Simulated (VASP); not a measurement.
# RaF2 (I4/mmm) in VASP: relaxation of shape and atoms at fixed volume with PBE

Aim: the relaxation of shape and atoms at fixed volume of RaF2 with PBE.

All numbers are computed with VASP 6.6.1; they aren't measurements. Logs are shortened: lines on timing, memory, paths and dates and some standing lists are left out, and cuts for length are marked.

### 1 The cell of the first run

It takes space group I4/mmm (No. 139, tetragonal). The conventional cell has a = 3.749 Å, b = 3.749 Å, c = 9.176 Å, α = 90.00°, β = 90.00°, γ = 90.00°. Ra (site symmetry 4/mmm) has 10 F at 3.05 to 3.08 Å and 4 Ra at 3.75 Å within 4.0 Å. Within 4.0 Å of F (site symmetry 4mm) lie 9 F at 3.02 to 3.75 Å and 5 Ra at 3.05 to 3.08 Å.

### 2 Relaxation of shape and atoms at fixed volume, PBE

File INCAR:

```
SYSTEM = RaF2
PREC = Accurate
ENCUT = 600
EDIFF = 1E-7
ISMEAR = 0
SIGMA = 0.05
LREAL = .False.
LASPH = .True.
NELM = 100
ALGO = Normal
ISIF = 4
LWAVE = .False.
LCHARG = .False.
GGA = PE
IBRION = 2
NSW = 60
EDIFFG = -0.04
```

File KPOINTS:

```
regular mesh
0
Gamma
  8 8 8
  0 0 0
```

File POSCAR:

```
RaF2
1.0
   -1.8744671925      1.8744671925      4.5878379596
    1.8744671925     -1.8744671925      4.5878379596
    1.8744671925      1.8744671925     -4.5878379596
Ra F
1 2
Direct
    0.0000000000      0.0000000000      0.0000000000
    0.3353000000      0.3353000000      0.0000000000
    0.6647000000      0.6647000000      0.0000000000
```

Potentials or basis: VASP PAW PBE potentials, release 64 (Ra_sv, F).

The run is started by

```sh
$ cat potpaw_PBE.64/Ra_sv/POTCAR potpaw_PBE.64/F/POTCAR > POTCAR
$ mpirun -np 1 vasp_std > vasp.out
```

OUTCAR:

```text
SYSTEM = RaF2
   PREC = Accurate
   ENCUT = 600
   EDIFF = 1E-7
   ISMEAR = 0
   LREAL = .False.
   LASPH = .True.
   NELM = 100
   ISIF = 4
   GGA = PE
   IBRION = 2
   NSW = 60
   EDIFFG = -0.04

 ion  position               nearest neighbor table
   1  0.000  0.000  0.000-
   2  0.335  0.335  0.000-
   3  0.665  0.665  0.000-

  LATTYP: Found a body centered tetragonal cell.
 ALAT       =     3.7489343850
 C/A-ratio  =     2.4475424152

  Lattice vectors:

 A1 = (  -1.8744671925,   1.8744671925,   4.5878379596)
 A2 = (   1.8744671925,  -1.8744671925,   4.5878379596)
 A3 = (   1.8744671925,   1.8744671925,  -4.5878379596)

Analysis of symmetry for initial positions (statically):
=====================================================================
 Subroutine PRICEL returns:
 Original cell was already a primitive cell.

 Routine SETGRP: Setting up the symmetry group for a
 body centered tetragonal supercell.

 Subroutine GETGRP returns: Found 16 space group operations
 (whereof 16 operations were pure point group operations)
 out of a pool of 16 trial point group operations.

The static configuration has the point symmetry D_4h.

Analysis of symmetry for dynamics (positions and initial velocities):
=====================================================================
 Subroutine PRICEL returns:
 Original cell was already a primitive cell.

 Routine SETGRP: Setting up the symmetry group for a
 body centered tetragonal supercell.

 Subroutine GETGRP returns: Found 16 space group operations
 (whereof 16 operations were pure point group operations)
 out of a pool of 16 trial point group operations.

The dynamic configuration has the point symmetry D_4h.

 Subroutine INISYM returns: Found 16 space group operations
 (whereof 16 operations are pure point group operations),
 and found     1 'primitive' translations

----------------------------------------------------------------------------------------

                                     Primitive cell

  volume of cell :      64.4798

  direct lattice vectors                    reciprocal lattice vectors
    -1.874467193  1.874467193  4.587837960     0.000000000  0.266742465  0.108983797
     1.874467193 -1.874467193  4.587837960     0.266742465  0.000000000  0.108983797
     1.874467193  1.874467193 -4.587837960     0.266742465  0.266742465  0.000000000

  length of vectors
     5.298632999  5.298632999  5.298632999     0.288147550  0.288147550  0.377230812

  position of ions in fractional coordinates (direct lattice)
     0.000000000  0.000000000  0.000000000
     0.335300000  0.335300000  0.000000000
     0.664700000  0.664700000  0.000000000

  ion indices of the primitive-cell ions
   primitive index   ion index
                 1           1
                 2           2
                 3           3

----------------------------------------------------------------------------------------

 KPOINTS: regular mesh

Automatic generation of k-mesh.
 Grid dimensions read from file:
 generate k-points for:    8    8    8

 Generating k-lattice:

  Cartesian coordinates                     Fractional coordinates (reciprocal lattice)
     0.000000000  0.033342808  0.013622975     0.125000000  0.000000000  0.000000000
     0.033342808  0.000000000  0.013622975     0.000000000  0.125000000  0.000000000
     0.033342808  0.033342808  0.000000000     0.000000000  0.000000000  0.125000000

  Length of vectors
     0.036018444  0.036018444  0.047153852

  Shift w.r.t. Gamma in fractional coordinates (k-lattice)
     0.000000000  0.000000000  0.000000000

 Subroutine IBZKPT returns following result:
 ===========================================

 Found     59 irreducible k-points:

 Following reciprocal coordinates:
            Coordinates               Weight
  0.000000  0.000000  0.000000      1.000000
  0.125000  0.000000 -0.000000      8.000000
  0.250000  0.000000 -0.000000      8.000000
  0.375000  0.000000  0.000000      8.000000
  0.500000  0.000000 -0.000000      4.000000
  0.125000  0.125000 -0.000000      8.000000
[... 16 lines left out ...]
  0.250000  0.125000  0.125000     16.000000
  0.375000  0.125000  0.125000      8.000000
 [... further k-points ...]
   k-points           NKPTS =     59   k-points in BZ     NKDIM =     59   number of bands    NBANDS=     16
   number of dos      NEDOS =    301   number of ions     NIONS =      3
   total plane-waves  NPLWV =  74088
   dimension x,y,z NGX =    42 NGY =   42 NGZ =   42
   dimension x,y,z NGXF=    84 NGYF=   84 NGZF=   84
   ions per type =               1   2
   NGX,Y,Z   is equivalent  to a cutoff of  13.18, 13.18, 13.18 a.u.
   NGXF,Y,Z  is equivalent  to a cutoff of  26.36, 26.36, 26.36 a.u.
 SYSTEM =  RaF2
   PREC   = accura    normal or accurate (medium, high low for compatibility)
   ISTART =      0    job   : 0-new  1-cont  2-samecut
   ICHARG =      2    charge: 1-file 2-atom 10-const
   ISPIN  =      1    spin polarized calculation?
   LNONCOLLINEAR =      F non collinear calculations
   LSORBIT =      F    spin-orbit coupling
   LASPH  =      T    aspherical Exc in radial PAW
   ENCUT  =  600.0 eV  44.10 Ry    6.64 a.u.  10.58 10.58 10.58*2*pi/ulx,y,z
   NELM   =    100;   NELMIN=  2; NELMDL= -5     # of ELM steps
   EDIFF  = 0.1E-06   stopping-criterion for ELM
   LREAL  =      F    real-space projection
   EDIFFG = -.4E-01   stopping-criterion for IOM
   NSW    =     60    number of steps for IOM
   IBRION =      2    ionic relax: 0-MD 1-quasi-New 2-CG
   NFREE  =      1    steps in history (QN), initial steepest desc. (CG)
   ISIF   =      4    stress and relaxation
   ISYM   =      2    0-nonsym 1-usesym 2-fastsym
   POTIM  = 0.5000    time-step for ionic-motion
   TEBEG  =    0.0;   TEEND  =   0.0 temperature during run
   PSTRESS=    0.0 pullay stress
   NELECT =      24.0000    total number of electrons
   NUPDOWN=      -1.0000    fix difference up-down
   EMIN   =  10.00;   EMAX   =-10.00  energy-range for DOS
   EFERMI =   0.00;   METHOD = LEGACY
   ISMEAR =     0;   SIGMA  =   0.05  broadening in eV -4-tet -1-fermi 0-gaus
   EFERMI_NEDOS =   21; number of points for ismear=-14 and -15
   IALGO  =     38    algorithm
   IMIX   =      4    mixing-type and parameters
     AMIX     =   0.40;   BMIX     =  1.00
     AMIX_MAG =   1.60;   BMIX_MAG =  1.00
  volume/ion in A,a.u.               =      21.49       145.04
  Fermi-wavevector in a.u.,A,eV,Ry     =   1.177617  2.225373 18.868306  1.386781
  Thomas-Fermi vector in A             =   2.313960
   LORBIT       =      0    0 simple, 1 ext, 2 COOP (PROOUT), +10 PAW based schemes
   GGA     = PE    functional components
   LHFCALC =     F    Hartree Fock is set to
   AEXX    =    0.0000 exact exchange contribution
   IVDW    =     0    specifies the selected vdW correction
   LEPSILON=     F    determine dielectric tensor
   LRPA    =     F    only Hartree local field effects (RPA)
 conjugate gradient relaxation of ions
 non-spin polarized calculation
 Gauss-broadening in eV      SIGMA  =   0.05
  energy-cutoff  :      600.00
  volume of cell :       64.48
 maximum number of plane-waves:      2175
   NGX = 21   NGY = 21   NGZ = 21

--------------------------------------- Ionic step        1  -------------------------------------------

 number of electron      24.0000000 magnetization

 Free energy of the ion-electron system (eV)
  ---------------------------------------------------
  ext. energy  EPLUGINS =         0.00000000
  ---------------------------------------------------
  free energy    TOTEN  =       -15.09829071 eV

  energy without entropy =      -15.09829071  energy(sigma->0) =      -15.09829071

------------------------ aborting loop because EDIFF is reached ----------------------------------------

  FORCE on cell =-STRESS in cart. coord.  units (eV):
  Direction    XX          YY          ZZ          XY          YZ          ZX
  --------------------------------------------------------------------------------------
  -------------------------------------------------------------------------------------
  Total       -0.7154314     -0.7154314     -6.3621193      0.0000000      0.0000000      0.0000000
  in kB      -17.7768499    -17.7768499   -158.0842630      0.0000000      0.0000000      0.0000000
  external PRESSURE =     -64.5459876 kB  Pullay stress =       0.0000000 kB

 VOLUME and BASIS-vectors are now :
 -----------------------------------------------------------------------------
  energy-cutoff  :      600.00
  volume of cell :       64.48
      direct lattice vectors                 reciprocal lattice vectors
    -1.874467193  1.874467193  4.587837960     0.000000000  0.266742465  0.108983797
     1.874467193 -1.874467193  4.587837960     0.266742465  0.000000000  0.108983797
     1.874467193  1.874467193 -4.587837960     0.266742465  0.266742465  0.000000000
[... 149 lines left out ...]
 POSITION                                       TOTAL-FORCE (eV/Angst)
 -----------------------------------------------------------------------------------
      0.00000      0.00000      0.00000         0.000000      0.000000      0.000000
      1.98053      1.98053     -1.28748        -0.000000     -0.000000     -0.119069
      0.00000      0.00000      5.39708         0.000000      0.000000      0.119069
 -----------------------------------------------------------------------------------
    total drift:                               -0.000000     -0.000000      0.000000

  FREE ENERGIE OF THE ION-ELECTRON SYSTEM (eV)
  ---------------------------------------------------
  free  energy   TOTEN  =       -15.4951125080 eV

  energy  without entropy=      -15.4951125080  energy(sigma->0) =      -15.49511251

--------------------------------------- Ionic step        6  -------------------------------------------

 number of electron      24.0000004 magnetization

 Free energy of the ion-electron system (eV)
  ---------------------------------------------------
  ext. energy  EPLUGINS =         0.00000000
  ---------------------------------------------------
  free energy    TOTEN  =       -15.50087601 eV

  energy without entropy =      -15.50087601  energy(sigma->0) =      -15.50087601

 E-fermi :   0.5059     XC(G=0):  -8.9984

 val. band max:        0.2107025808   @ k =   0.0000   0.0000   0.0000
 cond. band min:       4.7716322147   @ k =   0.0000   0.0000   0.0000
 fundamental gap:      4.5609296339
 Fermi energy:         0.5059321812

 k-point     1 :       0.0000    0.0000    0.0000
  band No.  band energies     occupation
      1     -26.6117      2.00000
      2     -19.4728      2.00000
      3     -19.1406      2.00000
      4      -8.1293      2.00000
      5      -7.9093      2.00000
      6      -7.9093      2.00000
[... 8 lines left out ...]
     15       9.4208      0.00000
     16       9.4926      0.00000
[... 419 lines left out ...]
 k-point    24 :       0.3750    0.1250    0.1250
  band No.  band energies     occupation
      1     -26.5082      2.00000
      2     -19.4633      2.00000
      3     -19.2116      2.00000
      4      -8.7990      2.00000
      5      -8.3653      2.00000
      6      -8.0313      2.00000
[... 8 lines left out ...]
     15       8.2920      0.00000
     16       8.8340      0.00000

 [... further k-points ...]

------------------------ aborting loop because EDIFF is reached ----------------------------------------

  FORCE on cell =-STRESS in cart. coord.  units (eV):
  Direction    XX          YY          ZZ          XY          YZ          ZX
  --------------------------------------------------------------------------------------
  -------------------------------------------------------------------------------------
  Total       -1.9879772     -1.9879772     -2.0187274      0.0000000      0.0000000      0.0000000
  in kB      -49.3967327    -49.3967327    -50.1608059      0.0000000      0.0000000      0.0000000
  external PRESSURE =     -49.6514238 kB  Pullay stress =       0.0000000 kB

 VOLUME and BASIS-vectors are now :
 -----------------------------------------------------------------------------
  energy-cutoff  :      600.00
  volume of cell :       64.48
      direct lattice vectors                 reciprocal lattice vectors
    -1.991718016  1.991718016  4.063572891     0.000000000  0.251039553  0.123044428
     1.991718016 -1.991718016  4.063572891     0.251039553  0.000000000  0.123044428
     1.991718016  1.991718016 -4.063572891     0.251039553  0.251039553  0.000000000

 POSITION                                       TOTAL-FORCE (eV/Angst)
 -----------------------------------------------------------------------------------
      0.00000      0.00000      0.00000        -0.000000     -0.000000     -0.000000
      0.00000      0.00000      2.76485         0.000000      0.000000     -0.023404
      0.00000      0.00000      5.36230        -0.000000     -0.000000      0.023404
 -----------------------------------------------------------------------------------
    total drift:                               -0.000000      0.000000     -0.000000

  FREE ENERGIE OF THE ION-ELECTRON SYSTEM (eV)
  ---------------------------------------------------
  free  energy   TOTEN  =       -15.5008760132 eV

  energy  without entropy=      -15.5008760132  energy(sigma->0) =      -15.50087601

 reached required accuracy - stopping structural energy minimisation
```

It took 4.4 min on 1 thread of Intel Xeon 6975P-C (Granite Rapids), shared host; peak memory 0.33 GiB.

What came out:

| Quantity | Value |
| --- | --- |
| Free energy | -15.5009 eV |
| Energy gained by relaxing | 134.2 meV/atom |
| Ionic steps | 6 |
| Pressure after relaxing | -5.0 GPa |
| Largest force after relaxing | 0.023 eV/Å |
| Band gap on the k mesh | 4.56 eV |

Forces on the atoms (eV/Å):
```
Ra   0.000  0.000  0.000
F    0.000  0.000 -0.023
F    0.000  0.000  0.023
```

Stress tensor (GPa, compression positive):
```
-4.94  0.00  0.00
 0.00 -4.94  0.00
 0.00  0.00 -5.02
```

Step by step:
```
step  energy change (eV)  largest force (eV/Å)  pressure (GPa)  volume (Å³)
   1              0.0000                0.9892           -6.45        64.48
   2             -0.3178                0.3454           -6.04        64.48
   3             -0.3934                0.1739           -5.25        64.48
   4             -0.3933                0.1476           -5.31        64.48
   5             -0.3968                0.1191           -5.25        64.48
   6             -0.4026                0.0234           -4.97        64.48
```

Final structure:
```
CELL_PARAMETERS angstrom
-1.99172 1.99172 4.06357
1.99172 -1.99172 4.06357
1.99172 1.99172 -4.06357
ATOMIC_POSITIONS crystal
Ra 0.00000 0.00000 0.00000
F 0.34020 0.34020 0.00000
F 0.65980 0.65980 0.00000
```

Levels at points of the mesh, in eV from the valence-band top:
```csv
k point,band 10,band 11,band 12,band 13,band 14,band 15
"(0.00, 0.00, 0.00)",-0.86,-0.86,0.00,4.56,5.24,9.21
"(0.50, 0.00, 0.00)",-0.99,-0.98,-0.67,6.08,6.68,9.36
"(0.50, 0.50, 0.00)",-0.77,-0.71,-0.22,7.16,7.76,8.69
"(0.50, 0.50, 0.50)",-0.68,-0.68,-0.47,4.68,5.87,8.97
```

Caveat: spin-orbit coupling is left out, which moves the levels of the heavy elements. A k mesh can miss the band edges.
